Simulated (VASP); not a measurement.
# CsSnI3 in VASP: settings compared

CsSnI3 is run at these levels: PBE0, PBEsol, PBE, PBE+D3(BJ), PBE+D4; tasks: single point, relaxation of cell and atoms.

All numbers are computed with VASP 6.6.1; they aren't measurements. Logs are shortened: lines on timing, memory, paths and dates and some standing lists are left out, and cuts for length are marked.

## 1. The cell of the first run

Symmetry: Pm-3m, No. 221, cubic system. The conventional cell has a = 6.206 Å, b = 6.206 Å, c = 6.206 Å, α = 90.00°, β = 90.00°, γ = 90.00°. Within 5.8 Å of Cs (site symmetry m-3m) lie 12 I at 4.39 Å and 8 Sn at 5.37 Å. I (site symmetry 4/mmm) has 2 Sn at 3.10 Å within 4.1 Å. Sn (site symmetry m-3m) has 6 I at 3.10 Å within 4.1 Å.

## 2. Single point, PBE0

The input, POSCAR:

```
CsSnI3
1.0
    6.2057000000      0.0000000000      0.0000000000
    0.0000000000      6.2057000000      0.0000000000
    0.0000000000      0.0000000000      6.2057000000
Cs I Sn
1 3 1
Direct
    0.0000000000      0.0000000000      0.0000000000
    0.5000000000      0.5000000000      0.0000000000
    0.5000000000      0.0000000000      0.5000000000
    0.0000000000      0.5000000000      0.5000000000
    0.5000000000      0.5000000000      0.5000000000
```

The input, INCAR.step1:

```
SYSTEM = CsSnI3
PREC     = Accurate       ! precision mode
ENCUT    = 520            ! plane-wave cutoff, eV
EDIFF    = 1E-5           ! SCF threshold, eV
ISMEAR   = -1             ! smearing method
SIGMA    = 0.05           ! smearing width, eV
LREAL    = .FALSE.        ! projectors in reciprocal space
LASPH    = .TRUE.         ! aspherical terms in the spheres
NELM     = 100            ! most SCF steps
ALGO     = Normal         ! electronic algorithm
ISIF     = 2              ! what is computed and relaxed
LWAVE    = .TRUE.         ! write WAVECAR
LCHARG   = .FALSE.        ! write CHGCAR
NBANDS   = 30             ! bands
GGA      = PE             ! functional
KPAR     = 4
```

The input, INCAR.step2:

```
SYSTEM = CsSnI3
PREC     = Accurate       ! precision mode
ENCUT    = 520            ! plane-wave cutoff, eV
EDIFF    = 1E-7           ! SCF threshold, eV
ISMEAR   = -1             ! smearing method
SIGMA    = 0.05           ! smearing width, eV
LREAL    = .FALSE.        ! projectors in reciprocal space
LASPH    = .TRUE.         ! aspherical terms in the spheres
NELM     = 100            ! most SCF steps
ALGO     = Normal         ! electronic algorithm
ISIF     = 2              ! what is computed and relaxed
LWAVE    = .FALSE.        ! write WAVECAR
LCHARG   = .FALSE.        ! write CHGCAR
GGA      = PE             ! functional
LHFCALC  = .TRUE.         ! exact exchange
AEXX     = 0.25           ! exact-exchange fraction
PRECFOCK = Fast         
NBANDS   = 30             ! bands
ISTART   = 1            
KPAR     = 4
```

The input, KPOINTS:

```
Automatic mesh
0
G
  4 4 4
  0 0 0
```

Potentials or basis: VASP PAW PBE potentials, release 64 (Cs_sv, I, Sn_d).

Run with:

```console
cat potpaw_PBE.64/Cs_sv/POTCAR potpaw_PBE.64/I/POTCAR potpaw_PBE.64/Sn_d/POTCAR > POTCAR
cp INCAR.step1 INCAR
mpirun -np 4 vasp_std > vasp.out
cp INCAR.step2 INCAR
mpirun -np 4 vasp_std > vasp.out
```

OUTCAR:

```text
SYSTEM = CsSnI3
   PREC = Accurate
   ENCUT = 520
   EDIFF = 1E-7
   ISMEAR = -1
   LREAL = .FALSE.
   LASPH = .TRUE.
   NELM = 100
   ISIF = 2
   GGA = PE
   LHFCALC = .TRUE.
   AEXX = 0.25
   PRECFOCK = Fast
   ISTART = 1

 ion  position               nearest neighbor table
   1  0.000  0.000  0.000-
   2  0.500  0.500  0.000-   5 3.10   5 3.10
   3  0.500  0.000  0.500-   5 3.10   5 3.10
   4  0.000  0.500  0.500-   5 3.10   5 3.10
   5  0.500  0.500  0.500-   2 3.10   3 3.10   4 3.10   2 3.10   3 3.10   4 3.10

  LATTYP: Found a simple cubic cell.
 ALAT       =     6.2057000000

  Lattice vectors:

 A1 = (   6.2057000000,   0.0000000000,   0.0000000000)
 A2 = (   0.0000000000,   6.2057000000,   0.0000000000)
 A3 = (   0.0000000000,   0.0000000000,   6.2057000000)

Analysis of symmetry for initial positions (statically):
=====================================================================
 Subroutine PRICEL returns:
 Original cell was already a primitive cell.

 Routine SETGRP: Setting up the symmetry group for a
 simple cubic supercell.

 Subroutine GETGRP returns: Found 48 space group operations
 (whereof 48 operations were pure point group operations)
 out of a pool of 48 trial point group operations.

The static configuration has the point symmetry O_h .

Analysis of symmetry for dynamics (positions and initial velocities):
=====================================================================
 Subroutine PRICEL returns:
 Original cell was already a primitive cell.

 Routine SETGRP: Setting up the symmetry group for a
 simple cubic supercell.

 Subroutine GETGRP returns: Found 48 space group operations
 (whereof 48 operations were pure point group operations)
 out of a pool of 48 trial point group operations.

The dynamic configuration has the point symmetry O_h .

 Subroutine INISYM returns: Found 48 space group operations
 (whereof 48 operations are pure point group operations),
 and found     1 'primitive' translations

----------------------------------------------------------------------------------------

[... 86 lines left out ...]
   NSW    =      0    number of steps for IOM
   IBRION =     -1    ionic relax: 0-MD 1-quasi-New 2-CG
   NFREE  =      0    steps in history (QN), initial steepest desc. (CG)
   ISIF   =      2    stress and relaxation
   ISYM   =      3    0-nonsym 1-usesym 2-fastsym
   POTIM  = 0.5000    time-step for ionic-motion
   TEBEG  =    0.0;   TEEND  =   0.0 temperature during run
   PSTRESS=    0.0 pullay stress
   NELECT =      44.0000    total number of electrons
   NUPDOWN=      -1.0000    fix difference up-down
   EMIN   =  10.00;   EMAX   =-10.00  energy-range for DOS
   EFERMI =   0.00;   METHOD = LEGACY
   ISMEAR =    -1;   SIGMA  =   0.05  broadening in eV -4-tet -1-fermi 0-gaus
   EFERMI_NEDOS =   21; number of points for ismear=-14 and -15
   IALGO  =     38    algorithm
   IMIX   =      1    mixing-type and parameters
     AMIX     =   0.40;   BMIX     =  1.00
     AMIX_MAG =   1.60;   BMIX_MAG =  1.00
  volume/ion in A,a.u.               =      47.80       322.55
  Fermi-wavevector in a.u.,A,eV,Ry     =   0.931326  1.759950 11.801253  0.867368
  Thomas-Fermi vector in A             =   2.057807
   LORBIT       =      0    0 simple, 1 ext, 2 COOP (PROOUT), +10 PAW based schemes
   GGA     = PE    functional components
   LHFCALC =     T    Hartree Fock is set to
   PRECFOCK=fast      Normal, Fast or Accurate (Low or Medium for compatibility)
   ENCUT4O =  -1.0   cutoff for four orbital integrals eV
   NKREDX  =     1    reduce k-point grid by
   NKREDY  =     1    reduce k-point grid by
   NKREDZ  =     1    reduce k-point grid by
   AEXX    =    0.2500 exact exchange contribution
   HFSCREEN=    0.0000 screening length (either q_TF or 0.3 A-1)
   HFSCREENC=   0.0000 screening length for correlation (either q_TF or 0.3 A-1)
   ENCUTFOCK=  -1.0 apply spherical cutoff to Coloumb kernel
   IVDW    =     0    specifies the selected vdW correction
   LEPSILON=     F    determine dielectric tensor
   LRPA    =     F    only Hartree local field effects (RPA)
 non-spin polarized calculation
  energy-cutoff  :      520.00
  volume of cell :      238.99
 maximum number of plane-waves:      6488
 NGX is ok and might be reduce to    48

 number of electron      43.9999983 magnetization

 Free energy of the ion-electron system (eV)
  ---------------------------------------------------
  ext. energy  EPLUGINS =         0.00000000
  ---------------------------------------------------
  free energy    TOTEN  =       -18.23614558 eV

  energy without entropy =      -18.23614525  energy(sigma->0) =      -18.23614541

 E-fermi :   2.9797     XC(G=0):  -5.9537

 val. band max:        2.3924172293   @ k =   0.5000   0.5000   0.5000
 cond. band min:       3.6231398549   @ k =   0.5000   0.5000   0.5000
 fundamental gap:      1.2307226256
 Fermi energy:         2.9797081274

 k-point     1 :       0.0000    0.0000    0.0000
  band No.  band energies     occupation
      1     -22.2436      2.00000
      2     -22.2436      2.00000
      3     -22.2160      2.00000
      4     -22.2160      2.00000
      5     -22.2160      2.00000
      6     -21.9599      2.00000
[... 319 lines left out ...]
     29       7.5932      0.00000
     30       8.9037      0.00000

------------------------ aborting loop because EDIFF is reached ----------------------------------------

  FORCE on cell =-STRESS in cart. coord.  units (eV):
  Direction    XX          YY          ZZ          XY          YZ          ZX
  --------------------------------------------------------------------------------------
  -------------------------------------------------------------------------------------
  Total        0.6188882      0.6188882      0.6188882      0.0000000     -0.0000000      0.0000000
  in kB        4.1490669      4.1490669      4.1490669      0.0000000     -0.0000000      0.0000000
  external PRESSURE =       4.1490669 kB  Pullay stress =       0.0000000 kB

 VOLUME and BASIS-vectors are now :
 -----------------------------------------------------------------------------
  energy-cutoff  :      520.00
  volume of cell :      238.99
      direct lattice vectors                 reciprocal lattice vectors
     6.205700000  0.000000000  0.000000000     0.161142176  0.000000000  0.000000000
     0.000000000  6.205700000  0.000000000     0.000000000  0.161142176  0.000000000
     0.000000000  0.000000000  6.205700000     0.000000000  0.000000000  0.161142176

 POSITION                                       TOTAL-FORCE (eV/Angst)
 -----------------------------------------------------------------------------------
      0.00000      0.00000      0.00000         0.000000      0.000000      0.000000
      3.10285      3.10285      0.00000         0.000000      0.000000      0.000000
      3.10285      0.00000      3.10285         0.000000      0.000000      0.000000
      0.00000      3.10285      3.10285         0.000000      0.000000      0.000000
      3.10285      3.10285      3.10285         0.000000      0.000000      0.000000
 -----------------------------------------------------------------------------------
    total drift:                                0.000000      0.000000      0.000000

  FREE ENERGIE OF THE ION-ELECTRON SYSTEM (eV)
  ---------------------------------------------------
  free  energy   TOTEN  =       -18.2361455766 eV

  energy  without entropy=      -18.2361452456  energy(sigma->0) =      -18.23614541
```

OSZICAR.step1:

```text
N       E                     dE             d eps       ncg     rms          rms(c)
DAV:   1     0.349124973399E+03    0.34912E+03   -0.18206E+04   600   0.135E+03
DAV:   2     0.313233549692E+02   -0.31780E+03   -0.30350E+03   700   0.277E+02
DAV:   3    -0.123285543000E+02   -0.43652E+02   -0.43321E+02   710   0.116E+02
DAV:   4    -0.141631884123E+02   -0.18346E+01   -0.18291E+01   762   0.274E+01
DAV:   5    -0.142197406560E+02   -0.56552E-01   -0.56546E-01   894   0.464E+00    0.423E+00
DAV:   6    -0.139652309957E+02    0.25451E+00   -0.38148E-01   782   0.319E+00    0.277E+00
DAV:   7    -0.139425399723E+02    0.22691E-01   -0.29609E-01   776   0.214E+00    0.103E+00
DAV:   8    -0.139467453536E+02   -0.42054E-02   -0.44956E-02   708   0.138E+00    0.304E-01
DAV:   9    -0.139464366631E+02    0.30869E-03   -0.42299E-03   782   0.489E-01    0.127E-01
DAV:  10    -0.139466557808E+02   -0.21912E-03   -0.67288E-04   692   0.133E-01    0.430E-02
DAV:  11    -0.139467073544E+02   -0.51574E-04   -0.29327E-04   796   0.114E-01    0.408E-02
DAV:  12    -0.139467067446E+02    0.60984E-06   -0.25834E-05   698   0.250E-02
   1 F= -.13946707E+02 E0= -.13946184E+02  d E =-.104593E-02
```

Wall time 35 min (4 MPI ranks of Intel Xeon Platinum 8259CL at 2.50GHz (Skylake/Cascade Lake), shared host); peak memory 0.42 GiB.

What came out:

```yaml
Free_energy: -18.2361 eV
Pressure: 0.4 GPa
Band_gap_on_the_k_mesh: 1.23 eV
```

Caveat: the PAW data sets were made with another functional, which shifts forces and pressure a little; spin-orbit coupling is left out, which moves the levels of the heavy elements.

## 3. Single point, PBEsol

This run uses another cell than the first one, of 45.89 Å³/atom.

The input, INCAR:

```
SYSTEM = CsSnI3
  ALGO = Normal
  EDIFF = 1E-7
  ENCUT = 520
  GGA = PS
  ISIF = 2
  ISMEAR = -1
  LASPH = .TRUE.
  LCHARG = .FALSE.
  LREAL = .FALSE.
  LWAVE = .FALSE.
  NBANDS = 30
  NELM = 80
  PREC = Accurate
  SIGMA = 0.05
```

The input, KPOINTS:

```
k-points
0
G
  5 5 5
  0 0 0
```

Edit POSCAR of step 2 so:

```diff
@@ -2,5 +2,5 @@
 1.0
-    6.2057000000      0.0000000000      0.0000000000
-    0.0000000000      6.2057000000      0.0000000000
-    0.0000000000      0.0000000000      6.2057000000
+    6.1218289079      0.0000000000      0.0000000000
+    0.0000000000      6.1218289079      0.0000000000
+    0.0000000000      0.0000000000      6.1218289079
 Cs I Sn
```

Potentials or basis: VASP PAW PBE potentials, release 64 (Cs_sv, I, Sn_d).

Run with:

```console
cat potpaw_PBE.64/Cs_sv/POTCAR potpaw_PBE.64/I/POTCAR potpaw_PBE.64/Sn_d/POTCAR > POTCAR
mpirun -np 1 vasp_std > vasp.out
```

OUTCAR:

```text
SYSTEM = CsSnI3
   EDIFF = 1E-7
   ENCUT = 520
   GGA = PS
   ISIF = 2
   ISMEAR = -1
   LASPH = .TRUE.
   LREAL = .FALSE.
   NELM = 80
   PREC = Accurate

 ion  position               nearest neighbor table
   1  0.000  0.000  0.000-
   2  0.500  0.500  0.000-   5 3.06   5 3.06
   3  0.500  0.000  0.500-   5 3.06   5 3.06
   4  0.000  0.500  0.500-   5 3.06   5 3.06
   5  0.500  0.500  0.500-   2 3.06   3 3.06   4 3.06   2 3.06   3 3.06   4 3.06

  LATTYP: Found a simple cubic cell.
[... 514 lines left out ...]
  --------------------------------------------------------------------------------------
  -------------------------------------------------------------------------------------
  Total       -0.0290971     -0.0290971     -0.0290971     -0.0000000      0.0000000      0.0000000
  in kB       -0.2031970     -0.2031970     -0.2031970     -0.0000000      0.0000000      0.0000000
  external PRESSURE =      -0.2031970 kB  Pullay stress =       0.0000000 kB

 VOLUME and BASIS-vectors are now :
 -----------------------------------------------------------------------------
  energy-cutoff  :      520.00
  volume of cell :      229.43
      direct lattice vectors                 reciprocal lattice vectors
     6.121828908  0.000000000  0.000000000     0.163349877  0.000000000  0.000000000
     0.000000000  6.121828908  0.000000000     0.000000000  0.163349877  0.000000000
     0.000000000  0.000000000  6.121828908     0.000000000  0.000000000  0.163349877

 POSITION                                       TOTAL-FORCE (eV/Angst)
 -----------------------------------------------------------------------------------
      0.00000      0.00000      0.00000         0.000000      0.000000      0.000000
      3.06091      3.06091      0.00000         0.000000      0.000000      0.000000
      3.06091      0.00000      3.06091         0.000000      0.000000      0.000000
      0.00000      3.06091      3.06091         0.000000      0.000000      0.000000
      3.06091      3.06091      3.06091         0.000000      0.000000      0.000000
 -----------------------------------------------------------------------------------
    total drift:                                0.000000     -0.000000     -0.000000

  FREE ENERGIE OF THE ION-ELECTRON SYSTEM (eV)
  ---------------------------------------------------
  free  energy   TOTEN  =       -15.1274033921 eV

  energy  without entropy=      -15.1274033764  energy(sigma->0) =      -15.12740338
```

OSZICAR:

```text
N       E                     dE             d eps       ncg     rms          rms(c)
DAV:   1     0.340168852263E+03    0.34017E+03   -0.18259E+04   600   0.135E+03
DAV:   2     0.284916641874E+02   -0.31168E+03   -0.29728E+03   670   0.279E+02
DAV:   3    -0.135443192069E+02   -0.42036E+02   -0.41608E+02   696   0.114E+02
DAV:   4    -0.152719048451E+02   -0.17276E+01   -0.17238E+01   768   0.269E+01
DAV:   5    -0.153254357280E+02   -0.53531E-01   -0.53526E-01   854   0.453E+00    0.489E+00
DAV:   6    -0.151421257284E+02    0.18331E+00   -0.30091E-01   782   0.316E+00    0.315E+00
DAV:   7    -0.151270809762E+02    0.15045E-01   -0.22641E-01   796   0.207E+00    0.825E-01
DAV:   8    -0.151270638872E+02    0.17089E-04   -0.36899E-02   740   0.124E+00    0.293E-01
DAV:   9    -0.151272571986E+02   -0.19331E-03   -0.27025E-03   724   0.402E-01    0.728E-02
DAV:  10    -0.151273714667E+02   -0.11427E-03   -0.40598E-04   754   0.120E-01    0.269E-02
DAV:  11    -0.151274126580E+02   -0.41191E-04   -0.30047E-04   716   0.117E-01    0.411E-02
DAV:  12    -0.151274058283E+02    0.68298E-05   -0.32231E-05   760   0.305E-02    0.275E-02
DAV:  13    -0.151274042695E+02    0.15588E-05   -0.36459E-06   782   0.108E-02    0.970E-03
DAV:  14    -0.151274031939E+02    0.10756E-05   -0.37346E-06   800   0.145E-02    0.275E-03
DAV:  15    -0.151274033112E+02   -0.11736E-06   -0.32758E-07   678   0.231E-03    0.204E-03
DAV:  16    -0.151274033921E+02   -0.80864E-07   -0.34097E-08   420   0.158E-03
   1 F= -.15127403E+02 E0= -.15127403E+02  d E =-.156798E-07
```

Wall time 79 s (1 thread of Intel Xeon Platinum 8259CL at 2.50GHz (Skylake/Cascade Lake), shared host); peak memory 0.35 GiB.

Results:

```
Free energy            : -15.1274 eV
Pressure               : 0.0 GPa
Band gap on the k mesh : 1.69 eV
```

Caveat: the PAW data sets were made with another functional, which shifts forces and pressure a little; spin-orbit coupling is left out, which moves the levels of the heavy elements; an odd mesh through Γ misses points on the zone boundary, where band edges can lie.

(Continued in part 2 of 2.)
